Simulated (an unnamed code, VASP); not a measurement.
## Two plane-wave programs on Al2P3

```xyz
5
Lattice="4.0539 0.0000 0.0000 -2.0270 3.5108 0.0000 0.0000 0.0000 6.9227" Properties=species:S:1:pos:R:3 pbc="T T T"
Al    0.0000    2.3405    0.0000
Al    2.0270    1.1703    0.0000
P     0.0000    0.0000    1.9480
P     0.0000    0.0000    4.9747
P     0.0000    0.0000    0.0000
```

Alike in both runs: task relaxation of cell and atoms; functional PBE; k mesh 6 × 6 × 4; occupations gaussian, width 0.1 eV; no spin polarisation.

```csv
,VASP,unnamed code
version,VASP 6.6.1,unnamed code
potentials or method,"VASP PAW PBE potentials, release 64 (Al, P), cutoff 600 eV","scalar-relativistic, plane waves, PAW"
valence electrons in the cell,21,21
```

```tsv
	VASP	unnamed code	unnamed code less VASP
gap on the k mesh at the Fermi level, each at its own relaxed structure (eV)	none	none	-
relaxed volume (Å³/atom)	24.18	24.04	-0.130
relaxed cell length with the largest relative difference (Å)	4.532	4.519	-0.0127
```

A gap of «none» marks a metal or a gap that the smearing closes.

Noted on VASP's run: the volume moved by over 15 %.

Time and hardware:

- unnamed code: 11 s of wall time on 1 thread of an AMD EPYC 9R45 (Zen 5), started by `dft run input.yaml --threads 1 --pin off --max-ram 2560MiB --backend cpu --events-out ev --progress --plain --runs-dir out`.

Each time is that of a single run on a host shared with other jobs, which can slow it. The unnamed code's time covers its whole relaxation, of 10 steps. The unnamed code was a development build. These times show the scale of the cost.
